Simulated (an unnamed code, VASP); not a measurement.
# HfN: VASP beside the unnamed code

The input INCAR:

```
SYSTEM = HfN
PREC     = Accurate       ! precision mode
ENCUT    = 520            ! plane-wave cutoff, eV
EDIFF    = 1E-6           ! SCF threshold, eV
ISMEAR   = 0              ! smearing method
SIGMA    = 0.15           ! smearing width, eV
LREAL    = .False.        ! projectors in reciprocal space
LASPH    = .True.         ! aspherical terms in the spheres
NELM     = 100            ! most SCF steps
ALGO     = Normal         ! electronic algorithm
ISIF     = 2              ! what is computed and relaxed
LWAVE    = .False.        ! write WAVECAR
LCHARG   = .True.         ! write CHGCAR
GGA      = PS             ! functional
LELF     = .True.         ! ELF
LVHAR    = .True.       
NBANDS   = 14             ! bands
```

Contents of KPOINTS:

```
regular mesh
0
Gamma
  22 22 22
  0 0 0
```

The input POSCAR:

```
HfN
1.0
    0.0000000000      2.3605281007      2.5065401481
    2.3605281007      0.0000000000      2.5065401481
    2.3605281007      2.3605281007      0.0000000000
Hf N
1 1
Direct
    0.0000000000      0.0000000000      0.0000000000
    0.7500000000      0.7500000000      0.7500000000
```

Input for the unnamed code:

```yaml
crystal:
  lattice:
    - [0.0, 2.3605281007, 2.5065401481]
    - [2.3605281007, 0.0, 2.5065401481]
    - [2.3605281007, 2.3605281007, 0.0]
  atoms:
    - { symbol: Hf, position: [0.0, 0.0, 0.0] }
    - { symbol: "N", position: [0.75, 0.75, 0.75] }
basis:
  ecutwfc: 420
kpoints:
  mp_grid: { grid: [22, 22, 22] }
hamiltonian:
  xc: pbesol
scf:
  occupations: { method: gaussian, width: 0.15 }
output:
  forces: true
  stress: true
  eigenvalues: true
```

Change from the starting cell: strain -0.030 along x and y, +0.030 along z, atoms carried along.

Alike in both runs: task single point; functional PBEsol; k mesh 22 × 22 × 22; occupations gaussian, width 0.15 eV; no spin polarisation.

```csv
,VASP,unnamed code
version,VASP 6.6.1,unnamed code
potentials or method,"VASP PAW PBE potentials, release 64 (Hf_pv, N)","scalar-relativistic, plane waves, PAW"
plane-wave cutoff (eV),520,420
valence electrons in the cell,15,31
```

|  | VASP | unnamed code | unnamed code less VASP |
| --- | --- | --- | --- |
| gap on the k mesh at the Fermi level (eV) | none | none | - |
| pressure (GPa) | 5.8 | 6.6 | +0.77 |
| traceless stress, the component that is largest in VASP (GPa) | -6.51 | -6.52 | -0.004 |

VASP's potentials were made for PBE, not for PBEsol. A gap of «none» marks a metal or a gap that the smearing closes. The functional is the same, so the differences come from potentials, cutoffs and numerics. VASP's potentials hold 15 valence electrons a cell and the unnamed code's 31, so a difference there can come from the potentials and not from the codes.

Spin-orbit coupling is off throughout.

Cost of the runs:

|  | VASP | unnamed code |
| --- | --- | --- |
| wall time | not given | 21 s |
| run on | 1 core | 2 threads |
| processor | Intel Xeon 6975P-C (Granite Rapids) | Intel Xeon Platinum 8259CL (Skylake/Cascade Lake) |
| launch command | `mpirun -np 1 vasp_std > vasp.out` | `dft run input.yaml --threads 2 --pin off --max-ram 5120MiB --backend cpu --events-out ev --progress --plain --runs-dir out` |

Each run was timed once on a shared host, so it is rough. A time includes anything else that the run computed. The unnamed code was a development build. These times show the scale of the cost.
